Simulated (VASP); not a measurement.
A run of VASP 6.6.1:

File INCAR:

```
PREC = Accurate ; ENCUT = 600
EDIFF = 1E-6 ; ISMEAR = 0
SIGMA = 0.1 ; LREAL = False
LASPH = True ; NELM = 100
ALGO = Normal ; ISIF = 3
LWAVE = False ; LCHARG = False
GGA = PE ; IBRION = 2
NSW = 90 ; EDIFFG = -0.04
```

The input KPOINTS:

```
Automatic mesh
0
Gamma
  6 6 2
```

POSCAR

```
CaGe4N
1.0
    4.0693000000      0.0000000000      0.0000000000
   -2.0346500000      3.5241171800      0.0000000000
    0.0000000000      0.0000000000      7.9884069100
Ca Ge N
1 4 1
Direct
    0.0000000000      0.0000000000      0.0000000000
    0.3333333300      0.6666666700      0.0000000000
    0.6666666700      0.3333333300      0.0000000000
    0.3333333300      0.6666666700      0.5000000000
    0.6666666700      0.3333333300      0.5000000000
    0.0000000000      0.0000000000      0.5000000000
```

Potentials or basis: VASP PAW PBE potentials, release 64 (Ca_sv, Ge_d, N).

Command:

```sh
$ cat potpaw_PBE.64/Ca_sv/POTCAR potpaw_PBE.64/Ge_d/POTCAR potpaw_PBE.64/N/POTCAR > POTCAR
$ mpirun -np 1 vasp_std > vasp.out
```

Hardware: 1 thread of Oxide Virtual Turin-like Processor (shared host).

Q: Estimate the wall time of this run.

A: Run time: 29 min on 1 thread of Oxide Virtual Turin-like Processor (shared host), peak memory 0.3 GiB. Counts: scf iterations 225, k points 14, ion steps 20.
